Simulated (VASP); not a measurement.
# CdTe (F-43m) in VASP: single point with PBE

Aim: the single point of CdTe with PBE.

All numbers are computed with VASP 6.6.1; they aren't measurements. Logs are shortened: lines on timing, memory, paths and dates and some standing lists are left out, and cuts for length are marked.

## Step 1: The cell of the first run

The structure is cubic, space group F-43m (No. 216). The conventional cell has a = 6.482 Å, b = 6.482 Å, c = 6.482 Å, α = 90.00°, β = 90.00°, γ = 90.00°. Within 3.7 Å of Cd (site symmetry -43m) lie 4 Te at 2.81 Å. Within 3.7 Å of Te (site symmetry -43m) lie 4 Cd at 2.81 Å.

## Step 2: Single point, PBE

File INCAR:

```
SYSTEM = CdTe
PREC = Accurate
ENCUT = 500
EDIFF = 1E-6
ISMEAR = 0
SIGMA = 0.01
LREAL = .FALSE.
LASPH = .TRUE.
NELM = 120
ALGO = Normal
ISIF = 2
LWAVE = .FALSE.
LCHARG = .TRUE.
GGA = PE
LELF = .TRUE.
LVHAR = .TRUE.
NBANDS = 26
GGA_COMPAT = .FALSE.
```

File KPOINTS:

```
Automatic mesh
0
G
  6 6 4
  0 0 0
```

File POSCAR:

```
CdTe
1.0
    4.5834661557      0.0000000000      0.0000000000
    0.0000000000      4.5834661557      0.0000000000
    0.0000000000      0.0000000000      6.4820000000
Cd Te
2 2
Direct
    0.0000000000      0.0000000000      0.0000000000
    0.5000000000      0.5000000000      0.5000000000
    0.5000000000      0.0000000000      0.2500000000
    0.0000000000      0.5000000000      0.7500000000
```

Potentials or basis: VASP PAW PBE potentials, release 64 (Cd, Te).

On the command line:

```
> cat potpaw_PBE.64/Cd/POTCAR potpaw_PBE.64/Te/POTCAR > POTCAR
> mpirun -np 1 vasp_std > vasp.out
```

OUTCAR:

```text
SYSTEM = CdTe
   PREC = Accurate
   ENCUT = 500
   EDIFF = 1E-6
   ISMEAR = 0
   LREAL = .FALSE.
   LASPH = .TRUE.
   NELM = 120
   ISIF = 2
   GGA = PE

 ion  position               nearest neighbor table
   1  0.000  0.000  0.000-   3 2.81   4 2.81   4 2.81   3 2.81
   2  0.500  0.500  0.500-   3 2.81   4 2.81   3 2.81   4 2.81
   3  0.500  0.000  0.250-   1 2.81   2 2.81   2 2.81   1 2.81
   4  0.000  0.500  0.750-   1 2.81   2 2.81   1 2.81   2 2.81

  LATTYP: Found a simple tetragonal cell.
 ALAT       =     4.5834661557
 C/A-ratio  =     1.4142135624

  Lattice vectors:

 A1 = (   4.5834661557,   0.0000000000,   0.0000000000)
 A2 = (   0.0000000000,   4.5834661557,   0.0000000000)
 A3 = (   0.0000000000,   0.0000000000,   6.4820000000)

Analysis of symmetry for initial positions (statically):
=====================================================================
 Subroutine PRICEL returns following result:

  LATTYP: Found a face centered cubic cell.
 ALAT       =     6.4820000000

  Lattice vectors:

 A1 = (  -2.2917330779,  -2.2917330779,  -3.2410000000)
 A2 = (   2.2917330779,  -2.2917330779,  -3.2410000000)
 A3 = (   0.0000000000,  -4.5834661557,   0.0000000000)

   2 primitive cells build up your supercell.

 Routine SETGRP: Setting up the symmetry group for a
 simple tetragonal supercell.

 Subroutine GETGRP returns: Found  8 space group operations
 (whereof  8 operations were pure point group operations)
 out of a pool of 16 trial point group operations.

The static configuration has the point symmetry D_2d.

Analysis of symmetry for dynamics (positions and initial velocities):
=====================================================================
 Subroutine PRICEL returns following result:

  LATTYP: Found a face centered cubic cell.
 ALAT       =     6.4820000000

  Lattice vectors:

 A1 = (  -2.2917330779,  -2.2917330779,  -3.2410000000)
 A2 = (   2.2917330779,  -2.2917330779,  -3.2410000000)
 A3 = (   0.0000000000,  -4.5834661557,   0.0000000000)

   2 primitive cells build up your supercell.

 Routine SETGRP: Setting up the symmetry group for a
 simple tetragonal supercell.

 Subroutine GETGRP returns: Found  8 space group operations
 (whereof  8 operations were pure point group operations)
 out of a pool of 16 trial point group operations.

The dynamic configuration has the point symmetry D_2d.

 Subroutine INISYM returns: Found  8 space group operations
 (whereof  8 operations are pure point group operations),
 and found     2 'primitive' translations

----------------------------------------------------------------------------------------

                                     Primitive cell

  volume of cell :      68.0875

  direct lattice vectors                    reciprocal lattice vectors
    -2.291733078 -2.291733078 -3.241000000    -0.218175496  0.000000000 -0.154273372
     2.291733078 -2.291733078 -3.241000000     0.218175496  0.000000000 -0.154273372
     0.000000000 -4.583466156  0.000000000    -0.000000000 -0.218175496  0.154273372

  length of vectors
     4.583466156  4.583466156  4.583466156     0.267209319  0.267209319  0.267209319

  position of ions in fractional coordinates (direct lattice)
     0.000000000  0.000000000  0.000000000
     0.250000000  0.250000000  0.250000000

  ion indices of the primitive-cell ions
   primitive index   ion index
                 1           1
                 2           3

----------------------------------------------------------------------------------------

 KPOINTS: Automatic mesh

Automatic generation of k-mesh.
 Grid dimensions read from file:
 generate k-points for:    6    6    4

 Generating k-lattice:

  Cartesian coordinates                     Fractional coordinates (reciprocal lattice)
     0.036362583  0.000000000  0.000000000     0.166666667  0.000000000  0.000000000
     0.000000000  0.036362583  0.000000000     0.000000000  0.166666667  0.000000000
     0.000000000  0.000000000  0.038568343     0.000000000  0.000000000  0.250000000

  Length of vectors
     0.036362583  0.036362583  0.038568343

  Shift w.r.t. Gamma in fractional coordinates (k-lattice)
     0.000000000  0.000000000  0.000000000

 Subroutine IBZKPT returns following result:
 ===========================================

 Found     30 irreducible k-points:

 Following reciprocal coordinates:
            Coordinates               Weight
  0.000000  0.000000  0.000000      1.000000
  0.166667  0.000000  0.000000      4.000000
  0.333333  0.000000  0.000000      4.000000
  0.500000  0.000000  0.000000      2.000000
  0.166667  0.166667  0.000000      4.000000
  0.333333  0.166667  0.000000      8.000000
[... 16 lines left out ...]
  0.333333  0.000000  0.500000      4.000000
  0.500000  0.000000  0.500000      2.000000
 [... further k-points ...]
   k-points           NKPTS =     30   k-points in BZ     NKDIM =     30   number of bands    NBANDS=     26
   number of dos      NEDOS =    301   number of ions     NIONS =      4
   total plane-waves  NPLWV =  62208
   dimension x,y,z NGX =    36 NGY =   36 NGZ =   48
   dimension x,y,z NGXF=    72 NGYF=   72 NGZF=   96
   ions per type =               2   2
   NGX,Y,Z   is equivalent  to a cutoff of  13.06, 13.06, 12.31 a.u.
   NGXF,Y,Z  is equivalent  to a cutoff of  26.11, 26.11, 24.62 a.u.
 SYSTEM =  CdTe
   PREC   = accura    normal or accurate (medium, high low for compatibility)
   ISTART =      0    job   : 0-new  1-cont  2-samecut
   ICHARG =      2    charge: 1-file 2-atom 10-const
   ISPIN  =      1    spin polarized calculation?
   LNONCOLLINEAR =      F non collinear calculations
   LSORBIT =      F    spin-orbit coupling
   LASPH  =      T    aspherical Exc in radial PAW
   ENCUT  =  500.0 eV  36.75 Ry    6.06 a.u.   8.36  8.36 11.82*2*pi/ulx,y,z
   NELM   =    120;   NELMIN=  2; NELMDL= -5     # of ELM steps
   EDIFF  = 0.1E-05   stopping-criterion for ELM
   LREAL  =      F    real-space projection
   EDIFFG = 0.1E-04   stopping-criterion for IOM
   NSW    =      0    number of steps for IOM
   IBRION =     -1    ionic relax: 0-MD 1-quasi-New 2-CG
   NFREE  =      0    steps in history (QN), initial steepest desc. (CG)
   ISIF   =      2    stress and relaxation
   ISYM   =      2    0-nonsym 1-usesym 2-fastsym
   POTIM  = 0.5000    time-step for ionic-motion
   TEBEG  =    0.0;   TEEND  =   0.0 temperature during run
   PSTRESS=    0.0 pullay stress
   NELECT =      36.0000    total number of electrons
   NUPDOWN=      -1.0000    fix difference up-down
   EMIN   =  10.00;   EMAX   =-10.00  energy-range for DOS
   EFERMI =   0.00;   METHOD = LEGACY
   ISMEAR =     0;   SIGMA  =   0.01  broadening in eV -4-tet -1-fermi 0-gaus
   EFERMI_NEDOS =   21; number of points for ismear=-14 and -15
   IALGO  =     38    algorithm
   IMIX   =      4    mixing-type and parameters
     AMIX     =   0.40;   BMIX     =  1.00
     AMIX_MAG =   1.60;   BMIX_MAG =  1.00
  volume/ion in A,a.u.               =      34.04       229.74
  Fermi-wavevector in a.u.,A,eV,Ry     =   1.050695  1.985526 15.020285  1.103960
  Thomas-Fermi vector in A             =   2.185708
   LORBIT       =      0    0 simple, 1 ext, 2 COOP (PROOUT), +10 PAW based schemes
   GGA     = PE    functional components
   LHFCALC =     F    Hartree Fock is set to
   AEXX    =    0.0000 exact exchange contribution
   IVDW    =     0    specifies the selected vdW correction
   LEPSILON=     F    determine dielectric tensor
   LRPA    =     F    only Hartree local field effects (RPA)
 non-spin polarized calculation
 Gauss-broadening in eV      SIGMA  =   0.01
  energy-cutoff  :      500.00
  volume of cell :      136.17
 maximum number of plane-waves:      3488
 NGX is ok and might be reduce to    36

 number of electron      35.9999982 magnetization

 Free energy of the ion-electron system (eV)
  ---------------------------------------------------
  ext. energy  EPLUGINS =         0.00000000
  ---------------------------------------------------
  free energy    TOTEN  =        -9.54870525 eV

  energy without entropy =       -9.54870525  energy(sigma->0) =       -9.54870525

 E-fermi :   2.4483     XC(G=0):  -8.5820

 val. band max:        2.3435917960   @ k =   0.0000   0.0000   0.0000
 cond. band min:       3.1131111524   @ k =   0.0000   0.0000   0.0000
 fundamental gap:      0.7695193564
 Fermi energy:         2.4483298744

 k-point     1 :       0.0000    0.0000    0.0000
  band No.  band energies     occupation
      1      -8.8268      2.00000
      2      -8.3109      2.00000
      3      -5.9423      2.00000
      4      -5.9423      2.00000
      5      -5.9422      2.00000
      6      -5.7867      2.00000
[... 18 lines left out ...]
     25       9.8069      0.00000
     26      11.1826      0.00000

 k-point     2 :       0.1667    0.0000    0.0000
  band No.  band energies     occupation
      1      -8.7582      2.00000
      2      -8.3137      2.00000
      3      -5.9316      2.00000
      4      -5.9242      2.00000
      5      -5.8910      2.00000
      6      -5.8142      2.00000
[... 18 lines left out ...]
     25      10.1258      0.00000
     26      10.4795      0.00000

 k-point     3 :       0.3333    0.0000    0.0000
  band No.  band energies     occupation
      1      -8.5950      2.00000
      2      -8.3420      2.00000
      3      -5.9025      2.00000
      4      -5.8880      2.00000
      5      -5.8412      2.00000
      6      -5.8214      2.00000
[... 18 lines left out ...]
     25       9.1848      0.00000
     26       9.3606      0.00000

 k-point     4 :       0.5000    0.0000    0.0000
  band No.  band energies     occupation
      1      -8.4339      2.00000
      2      -8.4339      2.00000
      3      -5.8626      2.00000
      4      -5.8626      2.00000
      5      -5.8606      2.00000
      6      -5.8606      2.00000
[... 18 lines left out ...]
     25       8.1898      0.00000
     26       8.1898      0.00000

 k-point     5 :       0.1667    0.1667    0.0000
  band No.  band energies     occupation
      1      -8.6944      2.00000
      2      -8.3122      2.00000
      3      -5.9048      2.00000
      4      -5.9047      2.00000
      5      -5.8596      2.00000
      6      -5.8112      2.00000
[... 18 lines left out ...]
     25       9.0334      0.00000
     26       9.3176      0.00000

 k-point     6 :       0.3333    0.1667    0.0000
  band No.  band energies     occupation
      1      -8.5452      2.00000
      2      -8.3284      2.00000
      3      -5.8751      2.00000
      4      -5.8662      2.00000
      5      -5.8305      2.00000
      6      -5.8183      2.00000
[... 427 lines left out ...]
 k-point    21 :       0.0000    0.0000    0.5000
  band No.  band energies     occupation
      1      -8.5629      2.00000
      2      -8.5629      2.00000
      3      -5.8652      2.00000
      4      -5.8652      2.00000
      5      -5.8652      2.00000
      6      -5.8652      2.00000
[... 18 lines left out ...]
     25       8.8145      0.00000
     26       8.8145      0.00000

 k-point    22 :       0.1667    0.0000    0.5000
  band No.  band energies     occupation
      1      -8.5298      2.00000
      2      -8.5298      2.00000
      3      -5.8797      2.00000
      4      -5.8797      2.00000
      5      -5.8685      2.00000
      6      -5.8685      2.00000
[... 18 lines left out ...]
     25       8.4626      0.00000
     26       8.4626      0.00000

 k-point    23 :       0.3333    0.0000    0.5000
  band No.  band energies     occupation
      1      -8.4639      2.00000
      2      -8.4639      2.00000
      3      -5.8820      2.00000
      4      -5.8820      2.00000
      5      -5.8755      2.00000
      6      -5.8755      2.00000
[... 18 lines left out ...]
     25       8.9488      0.00000
     26       8.9488      0.00000

 k-point    24 :       0.5000    0.0000    0.5000
  band No.  band energies     occupation
      1      -8.4312      2.00000
      2      -8.4312      2.00000
      3      -5.8792      2.00000
      4      -5.8792      2.00000
      5      -5.8791      2.00000
      6      -5.8791      2.00000
[... 18 lines left out ...]
     25       9.4276      0.00000
     26       9.4276      0.00000

 [... further k-points ...]

------------------------ aborting loop because EDIFF is reached ----------------------------------------

  FORCE on cell =-STRESS in cart. coord.  units (eV):
  Direction    XX          YY          ZZ          XY          YZ          ZX
  --------------------------------------------------------------------------------------
  -------------------------------------------------------------------------------------
  Total        2.2839920      2.2839920      2.2583360      0.0000000      0.0000000     -0.0000000
  in kB       26.8725007     26.8725007     26.5706428      0.0000000      0.0000000     -0.0000000
  external PRESSURE =      26.7718814 kB  Pullay stress =       0.0000000 kB

 VOLUME and BASIS-vectors are now :
 -----------------------------------------------------------------------------
  energy-cutoff  :      500.00
  volume of cell :      136.17
      direct lattice vectors                 reciprocal lattice vectors
     4.583466156  0.000000000  0.000000000     0.218175496  0.000000000  0.000000000
     0.000000000  4.583466156  0.000000000     0.000000000  0.218175496  0.000000000
     0.000000000  0.000000000  6.482000000     0.000000000  0.000000000  0.154273372

 POSITION                                       TOTAL-FORCE (eV/Angst)
 -----------------------------------------------------------------------------------
      0.00000      0.00000      0.00000        -0.000000      0.000000     -0.000000
      2.29173      2.29173      3.24100         0.000000      0.000000      0.000000
      2.29173      0.00000      1.62050        -0.000000     -0.000000     -0.000000
      0.00000      2.29173      4.86150        -0.000000     -0.000000     -0.000000
 -----------------------------------------------------------------------------------
    total drift:                                0.000000      0.000000      0.000000

  FREE ENERGIE OF THE ION-ELECTRON SYSTEM (eV)
  ---------------------------------------------------
  free  energy   TOTEN  =        -9.5487052500 eV

  energy  without entropy=       -9.5487052500  energy(sigma->0) =       -9.54870525
```

Run time: 92 s. Hardware: 1 thread of Intel Xeon 8481C, shared host; peak memory 0.29 GiB.

What came out:

```yaml
Free_energy: -9.5487 eV
Pressure: 2.7 GPa
Band_gap_on_the_k_mesh: 0.77 eV
```

Levels at points of the mesh, in eV from the valence-band top:
```
           k point  band 15  band 16  band 17  band 18  band 19  band 20  band 21  band 22
(0.00, 0.00, 0.00)    -1.86     0.00     0.00     0.00     0.77     2.61     2.67     4.60
(0.50, 0.00, 0.00)    -2.14    -2.14    -0.81    -0.81     3.14     3.14     5.21     5.21
(0.50, 0.50, 0.00)    -1.86    -1.86    -1.86    -1.86     2.61     2.61     2.67     2.67
(0.00, 0.00, 0.50)    -1.09    -1.09    -1.09    -1.09     2.94     2.94     3.34     3.34
(0.50, 0.00, 0.50)    -0.77    -0.77    -0.77    -0.77     1.82     1.82     5.19     5.19
(0.50, 0.50, 0.50)    -2.32    -2.32    -2.20    -2.20     4.25     4.25     4.68     4.68
```

Caveat: semilocal functionals underestimate gaps, and a narrow one can read as zero; spin-orbit coupling is left out, which moves the levels of the heavy elements.
